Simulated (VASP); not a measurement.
Here is a VASP 6.6.1 calculation.

INCAR

```
SYSTEM = V
ALGO = Normal ; EDIFF = 1E-6
ENCUT = 500 ; GGA = PS
GGA_COMPAT = .FALSE. ; ISIF = 2
ISMEAR = 0 ; LASPH = .TRUE.
LCHARG = .FALSE. ; LREAL = .FALSE.
LWAVE = .FALSE. ; NBANDS = 20
NELM = 120 ; PREC = Accurate
SIGMA = 0.1
```

The input KPOINTS:

```
k-points
0
G
  18 18 10
  0 0 0
```

File POSCAR:

```
V
1.0
    2.5739956130      0.0000000000      0.0000000000
   -1.2869978065      2.2291455900      0.0000000000
    0.0000000000      0.0000000000      4.6413770282
V
2
Direct
    0.3333333333      0.6666666667      0.2500000000
    0.6666666667      0.3333333333      0.7500000000
```

Potentials or basis: VASP PAW PBE potentials, release 64 (V_sv).

The run is started by

```bash
$ cat potpaw_PBE.64/V_sv/POTCAR > POTCAR
$ mpirun -np 1 vasp_std > vasp.out
```

(1) Estimate the band gap on the k mesh.

(2) Estimate the pressure.

## Answers

(1) zero (bands 13 and 14 overlap by 2.32 eV).

(2) 0.0 GPa.

Caveat: the PAW data sets were made with another functional, which shifts forces and pressure a little.

The PBEsol single point behind this (2 atoms in its input) needed 69 s of wall time on one MPI rank of Intel Xeon 8481C. The host was shared, so the time is rough.
